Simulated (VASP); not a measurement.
Crystal: CuSn.

```xyz
4
Lattice="4.1900 0.0000 0.0000 -2.0950 3.6286 0.0000 0.0000 0.0000 5.0860" Properties=species:S:1:pos:R:3 pbc="T T T"
Cu    0.0000    0.0000    0.0000
Cu    0.0000    0.0000    2.5430
Sn    0.0000    2.4191    1.2715
Sn    2.0950    1.2095    3.8145
```

```yaml
Program: VASP 6.6.1
Task: relaxation of volume and atoms at fixed shape
Functional: PBEsol
Potentials_or_basis: VASP PAW PBE potentials, release 64 (Cu, Sn_d)
Cutoff: 600 eV
k_mesh: 7 × 7 × 5
Occupations: fermi-dirac, width 0.05 eV
Spin: no spin polarisation
```

At the start: pressure -4.2 GPa; volume 19.33 Å³/atom.

Task: Where does the relaxation end?

Result: Over 3 steps the energy falls by 13.3 meV/atom and the volume is 18.35 Å³/atom (-5.1 %); space group P6_3/mmc (No. 194, to 0.1 Å) before and after.

The path:
```csv
step,energy change (eV),largest force (eV/Å),pressure (GPa),volume (Å³)
1,0.0000,0.0000,-4.16,77.33
2,-0.0435,0.0000,2.05,71.85
3,-0.0533,0.0000,0.00,73.42
```

Final structure:
```
CELL_PARAMETERS angstrom
4.11811 0.00000 0.00000
-2.05905 3.56639 0.00000
0.00000 0.00000 4.99873
ATOMIC_POSITIONS crystal
Cu 0.00000 0.00000 0.00000
Cu 0.00000 0.00000 0.50000
Sn 0.33333 0.66667 0.25000
Sn 0.66667 0.33333 0.75000
```

Caveat: the PAW data sets were made with another functional, which shifts forces and pressure a little.

Run time: the PBEsol cell relaxation behind this (4 atoms in its input) needed 4.2 min (wall time) on one MPI rank of Intel Xeon (Emerald Rapids). Launch command: `mpirun -np 1 vasp_std > vasp.out`. The host was shared with other jobs.
